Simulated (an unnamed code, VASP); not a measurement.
One calculation of GaN, two programs

Contents of INCAR:

```
SYSTEM = GaN
  ALGO = Normal
  DIPOL = 0.5 0.5 0.660
  EDIFF = 1E-6
  ENCUT = 520
  GGA = PE
  GGA_COMPAT = .False.
  IDIPOL = 3
  ISIF = 2
  ISMEAR = 0
  LASPH = .True.
  LCHARG = .False.
  LDIPOL = .True.
  LREAL = .False.
  LWAVE = .False.
  NBANDS = 16
  NELM = 120
  NELMDL = -8
  PREC = Accurate
  SIGMA = 0.04
```

File KPOINTS:

```
k-points
0
Gamma
  12 12 1
  0 0 0
```

Contents of POSCAR:

```
GaN
1.0
    3.2119316518      0.0000000000      0.0000000000
   -1.6059658259      2.7816144056      0.0000000000
    0.0000000000      0.0000000000     22.3656018984
Ga N
1 1
Direct
    1.0000000000      0.0000000000      0.6574716010
    0.3333333333      0.6666666667      0.6626533439
```

Input for the unnamed code:

```yaml
crystal:
  lattice:
    - [3.2119316518, 0.0, 0.0]
    - [-1.6059658259, 2.7816144056, 0.0]
    - [0.0, 0.0, 22.3656018984]
  atoms:
    - { symbol: Ga, position: [1.0, 0.0, 0.657471601] }
    - { symbol: "N", position: [0.3333333333, 0.6666666667, 0.6626533439] }
basis:
  ecutwfc: 420
kpoints:
  mp_grid: { grid: [12, 12, 1] }
hamiltonian:
  xc: pbe
  pseudopotentials: { kind: paw, paw: { folder: soft_1 } }
scf:
  occupations: { method: gaussian, width: 0.04 }
  n_extra_bands: 6
  max_iter: 160
output:
  forces: true
  eigenvalues: true
  write_density: true
  write_potential: true
  elf: true
  volumetric_format: npy
efield:
  axis: 3
  dipole_correction: true
```

Alike in both runs: task single point; functional PBE; k mesh 12 × 12 × 1; occupations gaussian, width 0.04 eV; no spin polarisation.

```csv
,VASP,unnamed code
version,VASP 6.6.1,unnamed code
potentials or method,"VASP PAW PBE potentials, release 64 (Ga_d, N), cutoff 520 eV","scalar-relativistic, plane waves, PAW"
valence electrons in the cell,18,18
```

```tsv
	VASP	unnamed code	unnamed code less VASP
gap on the k mesh at the Fermi level (eV)	2.13	2.13	+0.001
least direct gap on the mesh (eV)	2.42	2.40	-0.010
rms of the force components (eV/Å)	0.237	0.234	-0.0031
```

Atom by atom the forces differ by 0.003 eV/Å (rms over components). The unnamed code's warnings: xc potential rough in thin density.

Run times:

|  | unnamed code | VASP |
| --- | --- | --- |
| wall time | 3.1 s | not given |
| run on | 4 threads | 1 core |
| processor | Arm Neoverse V1 | AMD EPYC 7R43 (Zen 3) |
| launch command | `dft run input.yaml --threads 4 --pin off --max-ram 11264MiB --backend cpu --events-out ev --progress --plain --runs-dir out` | `mpirun -np 1 vasp_std > vasp.out` |

Each run was timed once on a shared host, so it is rough. A time includes anything else that the run computed. The unnamed code was a development build. These times show the scale of the cost.
